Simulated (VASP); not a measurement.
# ScOF (P4/nmm) in VASP: single point with LDA

Aim: the single point of ScOF with LDA.

Program: VASP 6.6.1. These are calculated values, not measurements. Logs are shortened: lines on timing, memory, paths and dates and some standing lists are left out, and cuts for length are marked.

### Step 1. The cell of the first run

The structure is tetragonal, space group P4/nmm (No. 129). The conventional cell has a = 3.628 Å, b = 3.628 Å, c = 5.172 Å, α = 90.00°, β = 90.00°, γ = 90.00°. Within 2.8 Å of Sc (site symmetry 4mm) lie 4 O at 2.10 Å and 4 F at 2.37 Å. O (site symmetry -4m2) has 4 Sc at 2.10 Å and 4 O at 2.57 Å and 2 F at 2.59 Å within 2.8 Å. F (site symmetry -4m2) has 4 Sc at 2.37 Å and 4 F at 2.57 Å and 2 O at 2.59 Å within 3.1 Å.

### Step 2. Single point, LDA

File INCAR:

```
SYSTEM = ScOF
ALGO     = Normal         ! electronic algorithm
EDIFF    = 1E-6           ! SCF threshold, eV
ENCUT    = 600            ! plane-wave cutoff, eV
GGA      = CA             ! functional
GGA_COMPAT= .FALSE.      
ISIF     = 2              ! what is computed and relaxed
ISMEAR   = -1             ! smearing method
LASPH    = .TRUE.         ! aspherical terms in the spheres
LCHARG   = .TRUE.         ! write CHGCAR
LELF     = .TRUE.         ! ELF
LREAL    = .FALSE.        ! projectors in reciprocal space
LVHAR    = .TRUE.       
LWAVE    = .FALSE.        ! write WAVECAR
NBANDS   = 33             ! bands
NELM     = 120            ! most SCF steps
PREC     = Accurate       ! precision mode
SIGMA    = 0.1            ! smearing width, eV
```

File KPOINTS:

```
k-points
0
G
  6 6 4
  0 0 0
```

File POSCAR:

```
ScOF
1.0
    3.6275200000      0.0000000000      0.0000000000
    0.0000000000      3.6275200000      0.0000000000
    0.0000000000      0.0000000000      5.1721960000
Sc O F
2 2 2
Direct
    0.5000000000      0.0000000000      0.7058540000
    0.0000000000      0.5000000000      0.2941460000
    0.0000000000      0.0000000000      0.5000000000
    0.5000000000      0.5000000000      0.5000000000
    0.5000000000      0.5000000000      0.0000000000
    0.0000000000      0.0000000000      0.0000000000
```

Potentials or basis: VASP PAW LDA potentials, release 64 (Sc_sv, O, F).

The run is started by

```bash
$ cat potpaw_LDA.64/Sc_sv/POTCAR potpaw_LDA.64/O/POTCAR potpaw_LDA.64/F/POTCAR > POTCAR
$ mpirun -np 1 vasp_std > vasp.out
```

OUTCAR:

```text
SYSTEM = ScOF
   EDIFF = 1E-6
   ENCUT = 600
   GGA = CA
   ISIF = 2
   ISMEAR = -1
   LASPH = .TRUE.
   LREAL = .FALSE.
   NELM = 120
   PREC = Accurate

 ion  position               nearest neighbor table
   1  0.500  0.000  0.706-   3 2.10   4 2.10   4 2.10   3 2.10   5 2.37   5 2.37   6 2.37   6 2.37
                             2 3.33   2 3.33   2 3.33   2 3.33
   2  0.000  0.500  0.294-   3 2.10   4 2.10   3 2.10   4 2.10   5 2.37   6 2.37   6 2.37   5 2.37
                             1 3.33   1 3.33   1 3.33   1 3.33
   3  0.000  0.000  0.500-   1 2.10   2 2.10   2 2.10   1 2.10
   4  0.500  0.500  0.500-   1 2.10   2 2.10   1 2.10   2 2.10
   5  0.500  0.500  0.000-   1 2.37   2 2.37   1 2.37   2 2.37
   6  0.000  0.000  0.000-   1 2.37   2 2.37   2 2.37   1 2.37

  LATTYP: Found a simple tetragonal cell.
 ALAT       =     3.6275200000
 C/A-ratio  =     1.4258214979

  Lattice vectors:

 A1 = (   3.6275200000,   0.0000000000,   0.0000000000)
 A2 = (   0.0000000000,   3.6275200000,   0.0000000000)
 A3 = (   0.0000000000,   0.0000000000,   5.1721960000)

Analysis of symmetry for initial positions (statically):
=====================================================================
 Subroutine PRICEL returns:
 Original cell was already a primitive cell.

 Routine SETGRP: Setting up the symmetry group for a
 simple tetragonal supercell.

 Subroutine GETGRP returns: Found 16 space group operations
 (whereof  8 operations were pure point group operations)
 out of a pool of 16 trial point group operations.

The static configuration has the point symmetry D_2d.
 The point group associated with its full space group is D_4h.

Analysis of symmetry for dynamics (positions and initial velocities):
=====================================================================
 Subroutine PRICEL returns:
 Original cell was already a primitive cell.

 Routine SETGRP: Setting up the symmetry group for a
 simple tetragonal supercell.

 Subroutine GETGRP returns: Found 16 space group operations
 (whereof  8 operations were pure point group operations)
 out of a pool of 16 trial point group operations.

The dynamic configuration has the point symmetry D_2d.
 The point group associated with its full space group is D_4h.

 Subroutine INISYM returns: Found 16 space group operations
 (whereof  8 operations are pure point group operations),
 and found     1 'primitive' translations

----------------------------------------------------------------------------------------

                                     Primitive cell

  volume of cell :      68.0604

  direct lattice vectors                    reciprocal lattice vectors
     3.627520000  0.000000000  0.000000000     0.275670430  0.000000000  0.000000000
     0.000000000  3.627520000  0.000000000     0.000000000  0.275670430  0.000000000
     0.000000000  0.000000000  5.172196000     0.000000000  0.000000000  0.193341474

  length of vectors
     3.627520000  3.627520000  5.172196000     0.275670430  0.275670430  0.193341474

  position of ions in fractional coordinates (direct lattice)
     0.500000000  0.000000000  0.705854000
     0.000000000  0.500000000  0.294146000
     0.000000000  0.000000000  0.500000000
     0.500000000  0.500000000  0.500000000
     0.500000000  0.500000000  0.000000000
     0.000000000  0.000000000  0.000000000

  ion indices of the primitive-cell ions
   primitive index   ion index
                 1           1
                 2           2
                 3           3
                 4           4
                 5           5
                 6           6

----------------------------------------------------------------------------------------

 KPOINTS: k-points

Automatic generation of k-mesh.
 Grid dimensions read from file:
 generate k-points for:    6    6    4

 Generating k-lattice:

  Cartesian coordinates                     Fractional coordinates (reciprocal lattice)
     0.045945072  0.000000000  0.000000000     0.166666667  0.000000000  0.000000000
     0.000000000  0.045945072  0.000000000     0.000000000  0.166666667  0.000000000
     0.000000000  0.000000000  0.048335369     0.000000000  0.000000000  0.250000000

  Length of vectors
     0.045945072  0.045945072  0.048335369

  Shift w.r.t. Gamma in fractional coordinates (k-lattice)
     0.000000000  0.000000000  0.000000000

 Subroutine IBZKPT returns following result:
 ===========================================

 Found     30 irreducible k-points:

 Following reciprocal coordinates:
            Coordinates               Weight
  0.000000  0.000000  0.000000      1.000000
  0.166667  0.000000  0.000000      4.000000
  0.333333  0.000000  0.000000      4.000000
  0.500000  0.000000  0.000000      2.000000
  0.166667  0.166667  0.000000      4.000000
  0.333333  0.166667  0.000000      8.000000
[... 16 lines left out ...]
  0.333333  0.000000  0.500000      4.000000
  0.500000  0.000000  0.500000      2.000000
 [... further k-points ...]
   k-points           NKPTS =     30   k-points in BZ     NKDIM =     30   number of bands    NBANDS=     33
   number of dos      NEDOS =    301   number of ions     NIONS =      6
   total plane-waves  NPLWV =  37800
   dimension x,y,z NGX =    30 NGY =   30 NGZ =   42
   dimension x,y,z NGXF=    60 NGYF=   60 NGZF=   84
   ions per type =               2   2   2
   NGX,Y,Z   is equivalent  to a cutoff of  13.75, 13.75, 13.50 a.u.
   NGXF,Y,Z  is equivalent  to a cutoff of  27.50, 27.50, 27.00 a.u.
 SYSTEM =  ScOF
   PREC   = accura    normal or accurate (medium, high low for compatibility)
   ISTART =      0    job   : 0-new  1-cont  2-samecut
   ICHARG =      2    charge: 1-file 2-atom 10-const
   ISPIN  =      1    spin polarized calculation?
   LNONCOLLINEAR =      F non collinear calculations
   LSORBIT =      F    spin-orbit coupling
   LASPH  =      T    aspherical Exc in radial PAW
   ENCUT  =  600.0 eV  44.10 Ry    6.64 a.u.   7.25  7.25 10.33*2*pi/ulx,y,z
   NELM   =    120;   NELMIN=  2; NELMDL= -5     # of ELM steps
   EDIFF  = 0.1E-05   stopping-criterion for ELM
   LREAL  =      F    real-space projection
   EDIFFG = 0.1E-04   stopping-criterion for IOM
   NSW    =      0    number of steps for IOM
   IBRION =     -1    ionic relax: 0-MD 1-quasi-New 2-CG
   NFREE  =      0    steps in history (QN), initial steepest desc. (CG)
   ISIF   =      2    stress and relaxation
   ISYM   =      2    0-nonsym 1-usesym 2-fastsym
   POTIM  = 0.5000    time-step for ionic-motion
   TEBEG  =    0.0;   TEEND  =   0.0 temperature during run
   PSTRESS=    0.0 pullay stress
   NELECT =      48.0000    total number of electrons
   NUPDOWN=      -1.0000    fix difference up-down
   EMIN   =  10.00;   EMAX   =-10.00  energy-range for DOS
   EFERMI =   0.00;   METHOD = LEGACY
   ISMEAR =    -1;   SIGMA  =   0.10  broadening in eV -4-tet -1-fermi 0-gaus
   EFERMI_NEDOS =   21; number of points for ismear=-14 and -15
   IALGO  =     38    algorithm
   IMIX   =      4    mixing-type and parameters
     AMIX     =   0.40;   BMIX     =  1.00
     AMIX_MAG =   1.60;   BMIX_MAG =  1.00
  volume/ion in A,a.u.               =      11.34        76.55
  Fermi-wavevector in a.u.,A,eV,Ry     =   1.457215  2.753738 28.891649  2.123476
  Thomas-Fermi vector in A             =   2.574043
   LORBIT       =      0    0 simple, 1 ext, 2 COOP (PROOUT), +10 PAW based schemes
   GGA     = CA    functional components
   LHFCALC =     F    Hartree Fock is set to
   AEXX    =    0.0000 exact exchange contribution
   IVDW    =     0    specifies the selected vdW correction
   LEPSILON=     F    determine dielectric tensor
   LRPA    =     F    only Hartree local field effects (RPA)
 non-spin polarized calculation
  energy-cutoff  :      600.00
  volume of cell :       68.06
 maximum number of plane-waves:      2316
 NGX is ok and might be reduce to    30

 number of electron      47.9999959 magnetization

 Free energy of the ion-electron system (eV)
  ---------------------------------------------------
  ext. energy  EPLUGINS =         0.00000000
  ---------------------------------------------------
  free energy    TOTEN  =       -52.24119215 eV

  energy without entropy =      -52.24119215  energy(sigma->0) =      -52.24119215

 E-fermi :   4.1563     XC(G=0): -11.4794

 val. band max:        1.9991006150   @ k =   0.1667   0.1667   0.5000
 cond. band min:       6.2568624389   @ k =   0.0000   0.0000   0.0000
 fundamental gap:      4.2577618239
 Fermi energy:         4.1563267331

 k-point     1 :       0.0000    0.0000    0.0000
  band No.  band energies     occupation
      1     -44.9798      2.00000
      2     -44.9286      2.00000
      3     -24.2890      2.00000
      4     -23.9372      2.00000
      5     -23.9372      2.00000
      6     -23.8644      2.00000
[... 25 lines left out ...]
     32       8.5779      0.00000
     33       9.4142      0.00000

 k-point     2 :       0.1667    0.0000    0.0000
  band No.  band energies     occupation
      1     -44.9743      2.00000
      2     -44.9299      2.00000
      3     -24.2543      2.00000
      4     -23.9993      2.00000
      5     -23.9268      2.00000
      6     -23.8752      2.00000
[... 25 lines left out ...]
     32       8.7414      0.00000
     33       9.0918      0.00000

 k-point     3 :       0.3333    0.0000    0.0000
  band No.  band energies     occupation
      1     -44.9605      2.00000
      2     -44.9349      2.00000
      3     -24.1848      2.00000
      4     -24.1062      2.00000
      5     -23.9785      2.00000
      6     -23.8997      2.00000
[... 25 lines left out ...]
     32       8.8240      0.00000
     33       9.0550      0.00000

 k-point     4 :       0.5000    0.0000    0.0000
  band No.  band energies     occupation
      1     -44.9456      2.00000
      2     -44.9456      2.00000
      3     -24.1618      2.00000
      4     -24.1618      2.00000
      5     -23.9628      2.00000
      6     -23.9628      2.00000
[... 25 lines left out ...]
     32       8.7262      0.00000
     33       9.0650      0.00000

 k-point     5 :       0.1667    0.1667    0.0000
  band No.  band energies     occupation
      1     -44.9691      2.00000
      2     -44.9307      2.00000
      3     -24.2234      2.00000
      4     -24.0274      2.00000
      5     -23.9585      2.00000
      6     -23.9282      2.00000
[... 604 lines left out ...]
 k-point    22 :       0.1667    0.0000    0.5000
  band No.  band energies     occupation
      1     -44.9699      2.00000
      2     -44.9342      2.00000
      3     -24.1640      2.00000
      4     -24.0888      2.00000
      5     -23.9163      2.00000
      6     -23.9056      2.00000
[... 25 lines left out ...]
     32       8.9407      0.00000
     33       8.9533      0.00000

 k-point    23 :       0.3333    0.0000    0.5000
  band No.  band energies     occupation
      1     -44.9580      2.00000
      2     -44.9374      2.00000
      3     -24.2113      2.00000
      4     -24.1936      2.00000
      5     -23.8936      2.00000
      6     -23.8787      2.00000
[... 25 lines left out ...]
     32       9.0881      0.00000
     33       9.1227      0.00000

 k-point    24 :       0.5000    0.0000    0.5000
  band No.  band energies     occupation
      1     -44.9455      2.00000
      2     -44.9455      2.00000
      3     -24.2445      2.00000
      4     -24.2445      2.00000
      5     -23.8706      2.00000
      6     -23.8706      2.00000
[... 25 lines left out ...]
     32       8.9980      0.00000
     33       9.1414      0.00000

 [... further k-points ...]

------------------------ aborting loop because EDIFF is reached ----------------------------------------

  FORCE on cell =-STRESS in cart. coord.  units (eV):
  Direction    XX          YY          ZZ          XY          YZ          ZX
  --------------------------------------------------------------------------------------
  -------------------------------------------------------------------------------------
  Total       -4.8331358     -4.8331358     -4.7162420      0.0000000      0.0000000      0.0000000
  in kB     -113.7745115   -113.7745115   -111.0227701      0.0000000      0.0000000      0.0000000
  external PRESSURE =    -112.8572644 kB  Pullay stress =       0.0000000 kB

 VOLUME and BASIS-vectors are now :
 -----------------------------------------------------------------------------
  energy-cutoff  :      600.00
  volume of cell :       68.06
      direct lattice vectors                 reciprocal lattice vectors
     3.627520000  0.000000000  0.000000000     0.275670430  0.000000000  0.000000000
     0.000000000  3.627520000  0.000000000     0.000000000  0.275670430  0.000000000
     0.000000000  0.000000000  5.172196000     0.000000000  0.000000000  0.193341474

 POSITION                                       TOTAL-FORCE (eV/Angst)
 -----------------------------------------------------------------------------------
      1.81376      0.00000      3.65082         0.000000      0.000000     -0.122714
      0.00000      1.81376      1.52138        -0.000000     -0.000000      0.122714
      0.00000      0.00000      2.58610         0.000000     -0.000000      0.000000
      1.81376      1.81376      2.58610         0.000000      0.000000      0.000000
      1.81376      1.81376      0.00000         0.000000      0.000000      0.000000
      0.00000      0.00000      0.00000         0.000000     -0.000000      0.000000
 -----------------------------------------------------------------------------------
    total drift:                                0.000000      0.000000     -0.000000

  FREE ENERGIE OF THE ION-ELECTRON SYSTEM (eV)
  ---------------------------------------------------
  free  energy   TOTEN  =       -52.2411921518 eV

  energy  without entropy=      -52.2411921510  energy(sigma->0) =      -52.24119215
```

It took 1.9 min on 1 thread of Intel Xeon 8481C, shared host; peak memory 0.21 GiB.

Results:

```
Free energy            : -52.2412 eV
Pressure               : -11.3 GPa
Largest force          : 0.123 eV/Å
Band gap on the k mesh : 4.26 eV (least direct gap 4.38 eV)
```

Forces in eV/Å, atoms in the order of the input:
```
Sc   0.000  0.000 -0.123
Sc   0.000  0.000  0.123
O    0.000  0.000  0.000
O    0.000  0.000  0.000
F    0.000  0.000  0.000
F    0.000  0.000  0.000
```

Caveat: the cell stands under tension. A k mesh can miss the band edges.
